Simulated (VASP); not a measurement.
The system is NiO.

```xyz
2
Lattice="0.0000 2.0950 2.0950 2.0950 0.0000 2.0950 2.0950 2.0950 0.0000" Properties=species:S:1:pos:R:3 pbc="T T T"
Ni    0.0000    0.0000    0.0000
O     2.0950    2.0950    2.0950
```

Base run:

| Quantity | Value |
| --- | --- |
| Program | VASP 6.6.1 |
| Functional | PBEsol |
| Potentials or basis | VASP PAW PBE potentials, release 64 (Ni, O) |
| Cutoff | 520 eV |
| k mesh | 19 × 19 × 19 |
| Occupations | fermi-dirac, width 0.05 eV |
| Spin | collinear spin, ferromagnetic start |
| Starting moments | [2.0, 0.0] μB |

Its results: pressure -9.4 GPa; net moment 1.45 μB per cell; site moments Ni +1.20; O +0.21 μB.

Task: The run is repeated on the same cell with these changes: functional from PBEsol to r2SCAN. What comes out?

Result: Pressure -0.1 GPa; net moment 2.00 μB per cell; site moments Ni +1.69; O +0.28 μB.

Caveats: the PAW data sets were made with another functional, which shifts forces and pressure a little; a cell with one magnetic atom can't hold antiferromagnetic order, which such compounds often take; the cell stands under tension (at least some runs).

Cost: of two timed runs behind this (inputs of 2 atoms), the shorter needed 1.8 min of wall time and the longer 3.6 min, on one MPI rank of Intel Xeon 6975P-C (Granite Rapids) or Intel Xeon Platinum 8488C (Sapphire Rapids). Launch command: `mpirun -np 1 vasp_std > vasp.out`. The hosts were shared, so the times are rough.
